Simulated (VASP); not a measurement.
Write the native input for VASP 6.6.1 that does the following.

* Task: single point
* Functional: r2SCAN
* Potentials or basis: VASP PAW PBE potentials, release 64 (Ta_pv)
* Cutoff: 550 eV
* k mesh: 6 × 6 × 6
* Occupations: fermi-dirac, width 0.05 eV
* Spin: no spin polarisation
* Dipole correction: no
* Further INCAR settings: ALGO = Normal; EDIFF = 1e-06; NBANDS = 18

Ta:

```
Ta
1.0
     0.00000    3.02605    3.02605
     3.02605    0.00000    3.02605
     3.02605    3.02605    0.00000
Ta
2
Direct
  0.00000 0.00000 0.00000
  0.25000 0.25000 0.25000
```

This isn't the form of Ta at room conditions, which is bcc.

One way to write it, as run:

POSCAR

```
Ta
1.0
    0.0000000000      3.0260504255      3.0260504255
    3.0260504255      0.0000000000      3.0260504255
    3.0260504255      3.0260504255      0.0000000000
Ta
2
Direct
    1.0000000000      1.0000000000      1.0000000000
    0.2500000000      0.2500000000      0.2500000000
```

INCAR.step1

```
  PREC = Accurate
  ENCUT = 550
  ISMEAR = -1
  SIGMA = 0.05
  LREAL = F
  LASPH = T
  NELM = 120
  NBANDS = 18
  GGA = PE
  ALGO = Normal
  EDIFF = 1E-5
  LWAVE = T
  LCHARG = F
  GGA_COMPAT = F
```

INCAR.step2

```
  PREC = Accurate
  ENCUT = 550
  EDIFF = 1E-6
  ISMEAR = -1
  SIGMA = 0.05
  LREAL = F
  LASPH = T
  NELM = 120
  ALGO = Normal
  ISIF = 2
  LWAVE = F
  LCHARG = F
  METAGGA = R2SCAN
  LMIXTAU = T
  NBANDS = 18
  ISTART = 1
  GGA_COMPAT = F
```

KPOINTS

```
Automatic mesh
0
Gamma
  6 6 6
```

Potentials or basis: VASP PAW PBE potentials, release 64 (Ta_pv).

Launch:

```console
$ cat potpaw_PBE.64/Ta_pv/POTCAR > POTCAR
$ cp INCAR.step1 INCAR
$ mpirun -np 1 vasp_std > vasp.out
$ cp INCAR.step2 INCAR
$ mpirun -np 1 vasp_std > vasp.out
```

Results of the run:

| Item | Value |
| --- | --- |
| Pressure | 0.3 GPa |
| Band gap on the k mesh | zero (bands 11 and 12 overlap by 0.69 eV) |

Caveat: the PAW data sets were made with another functional, which shifts forces and pressure a little; spin-orbit coupling is left out, which moves the levels of the heavy elements.

It took 77 s on 1 thread of Intel Xeon 8481C (shared host), peak memory 0.21 GiB.
